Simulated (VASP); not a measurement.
Runs of VASP 6.6.1 on B. The structure is that of space group P6/mmm (No. 191), or close to it. The cells are those of the table. This isn't the form of B at room conditions, which is rhombohedral.

| cell | k mesh | gap on the mesh (eV) | pressure (GPa) |
| --- | --- | --- | --- |
| a = 2.913, b = 2.913, c = 2.877 Å, angles 90.0, 90.0, 120.0°, 3 atoms | 14 × 14 × 12 | none | (a) |
| a = 2.986, b = 2.986, c = 2.949 Å, angles 90.0, 90.0, 120.0°, 3 atoms | 14 × 14 × 12 | none | -20.3 |
| a = 2.836, b = 2.836, c = 2.801 Å, angles 90.0, 90.0, 120.0°, 3 atoms | 14 × 14 × 12 | none | 9.7 |
| a = 2.875, b = 2.875, c = 2.839 Å, angles 90.0, 90.0, 120.0°, 3 atoms | 17 × 17 × 15 | none | -0.1 |
| a = 2.950, b = 2.950, c = 2.913 Å, angles 90.0, 90.0, 120.0°, 3 atoms | 14 × 14 × 12 | none | (b) |

Alike in all rows: task single point; level revPBE; potentials or basis VASP PAW PBE potentials, release 64 (B); no spin polarisation; cutoff (eV) 500; smearing fermi-dirac 0.1 eV.

Problem. Estimate the missing entries.

Solution. (a) -8.2; (b) -14.8.

Caveats: the PAW data sets were made with another functional, which shifts forces and pressure a little; an odd number of electrons without spin polarisation forces a metal; a magnetic or distorted state may lie lower; the cell stands under tension (at least some runs); the stress differs along the axes, from -24 to -13 GPa (at least some runs); the stress differs along the axes, from 5 to 12 GPa (at least some runs); the stress differs along the axes, from -17 to -10 GPa (at least some runs).

A gap of «none» marks levels without a gap at the run's occupations.

Timing: 5 timed runs behind this (revPBE single point; inputs of 3 atoms) took 19 to 31 s of wall time each (median 29 s), on one MPI rank of Intel Xeon (Emerald Rapids) or Intel Xeon 8481C. Launch command: `mpirun -np 1 vasp_std > vasp.out`. The hosts were shared with other jobs.
